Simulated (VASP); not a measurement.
Here is a VASP 6.6.1 calculation.

File INCAR:

```
SYSTEM = Si20SbH8Cl3
  ALGO = Normal
  EDIFF = 1E-6
  ENCUT = 400
  GGA = PS
  GGA_COMPAT = .False.
  ISIF = 2
  ISMEAR = -1
  LASPH = .True.
  LCHARG = .False.
  LREAL = Auto
  LWAVE = .False.
  NBANDS = 79
  NELM = 120
  NELMDL = -8
  PREC = Accurate
  SIGMA = 0.05
```

KPOINTS

```
k-points
0
Gamma
  1 1 1
  0 0 0
```

POSCAR

```
Si20SbH8Cl3
1.0
    7.6791800000      0.0000000000      0.0000000000
    0.0000000000      7.6791800000      0.0000000000
    0.0000000000      0.0000000000     19.2197350000
H Si Cl Sb
8 20 3 1
Direct
    0.4093926695      0.0000000000      0.0520298537
    0.0906086327      0.0000000000      0.0520298537
    0.9093939718      0.0000000000      0.0520298537
    0.5906099349      0.0000000000      0.0520298537
    0.4093926695      0.5000013022      0.0520298537
    0.0906086327      0.5000013022      0.0520298537
    0.9093939718      0.5000013022      0.0520298537
    0.5906099349      0.5000013022      0.0520298537
    0.2500006511      0.0000000000      0.0970616921
    0.7500019533      0.0000000000      0.0970616921
    0.2500006511      0.5000013022      0.0970616921
    0.7500019533      0.5000013022      0.0970616921
    0.2469013619      0.2441927393      0.1663498482
    0.7706161335      0.2448178061      0.1678274961
    0.2605877190      0.7463947974      0.1644195406
    0.7882221800      0.7428787970      0.1680928483
    0.0094932011      0.2139551358      0.2382238881
    0.5032047693      0.2389057165      0.2278231203
    0.0206662691      0.7236970614      0.2376619657
    0.5296529056      0.7572423097      0.2299251264
   -0.0089462677     -0.0311100925      0.3108263459
    0.4899611677     -0.0016538224      0.2982247154
   -0.0032034670      0.4701413432      0.2957897182
    0.4905862345      0.4818483223      0.2952225928
    0.2348948716      0.0843840098      0.3532723006
    0.7210795944      0.0696298303      0.3608270353
    0.2407548723      0.4009282241      0.3622994802
    0.7432955081      0.3782435104      0.3486676585
    0.7329428403     -0.0272555143      0.4680657668
    0.1968830005      0.4476780073      0.4759795075
    0.6886412351      0.5025797025      0.4523475480
    0.4308532942      0.1626866410      0.4644444890
```

Potentials or basis: VASP PAW PBE potentials, release 64 (H, Si, Cl, Sb).

Launch:

```sh
$ cat potpaw_PBE.64/H/POTCAR potpaw_PBE.64/Si/POTCAR potpaw_PBE.64/Cl/POTCAR potpaw_PBE.64/Sb/POTCAR > POTCAR
$ mpirun -np 1 vasp_gam > vasp.out
```

Q: Estimate the band gap on the k mesh.

A: 0.98 eV.

Q: What does it give for the largest force?

A: 1.961 eV/Å.

Forces on the atoms (eV/Å):
```
H   -0.768 -0.037 -0.002
H    0.720 -0.093 -0.053
H   -0.741  0.079 -0.064
H    0.685 -0.181  0.209
H   -0.833 -0.146  0.039
H    0.718  0.056  0.064
H   -0.793 -0.015 -0.114
H    0.747  0.067  0.211
Si  -0.258 -0.174 -0.139
Si   0.596 -0.393  0.359
Si  -0.085 -0.559  0.077
Si   0.624 -0.509  0.329
Si   0.303  0.018 -0.425
Si  -0.993  0.408 -0.349
Si   0.737  0.457  0.204
Si  -1.550  0.673 -0.995
Si   0.165 -0.148 -0.750
Si   0.289 -0.145 -0.544
Si   0.699  0.908  0.121
Si  -0.942 -1.454  0.471
Si  -1.395 -0.355  0.031
Si  -0.864  0.113 -0.204
Si  -0.001 -0.336  1.401
Si   0.430  0.877  0.374
Si   1.524  0.608  0.914
Si   1.420  0.194  0.327
Si   0.097 -0.424 -0.220
Si  -0.927  1.033  1.244
Cl  -0.052 -0.165 -0.416
Cl   0.291 -0.151 -0.848
Cl   0.620 -0.324 -0.795
Sb  -0.460  0.117 -0.456
```

Caveat: the k points lie up to 0.82 Å⁻¹ apart, too coarse for converged energies, forces and pressures; there is no dipole correction, which matters where the two faces differ; the PAW data sets were made with another functional, which shifts forces and pressure a little; spin-orbit coupling is left out, which moves the levels of the heavy elements.

The PBEsol single point behind this (32 atoms in its input) took 2.9 min on one MPI rank of Intel Xeon 8481C. The host was shared with other jobs.
